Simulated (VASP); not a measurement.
A run of VASP 6.6.1:

The input INCAR:

```
SYSTEM = Ir
PREC = Accurate ; ENCUT = 500
EDIFF = 1E-6 ; ISMEAR = 0
SIGMA = 0.05 ; LREAL = .FALSE.
LASPH = .TRUE. ; NELM = 120
ALGO = Normal ; ISIF = 2
LWAVE = .FALSE. ; LCHARG = .FALSE.
GGA = PE ; NBANDS = 10
GGA_COMPAT = .FALSE.
```

Contents of KPOINTS:

```
Automatic mesh
0
G
  8 8 8
  0 0 0
```

File POSCAR:

```
Ir
1.0
    0.0000000000      1.9693587500      1.9693587500
    1.9693587500      0.0000000000      1.9693587500
    1.9693587500      1.9693587500      0.0000000000
Ir
1
Direct
    0.0000000000      0.0000000000      0.0000000000
```

Potentials or basis: VASP PAW PBE potentials, release 64 (Ir).

Command:

```bash
$ cat potpaw_PBE.64/Ir/POTCAR > POTCAR
$ mpirun -np 1 vasp_std > vasp.out
```

Hardware: 1 thread of Intel Xeon 8481C (shared host).

Problem. Estimate the wall time of this run.

Solution. Run time: 2.9 s on 1 thread of Intel Xeon 8481C, with other jobs on the host, peak memory 0.13 GiB. Counts: scf iterations 11, k points 29.
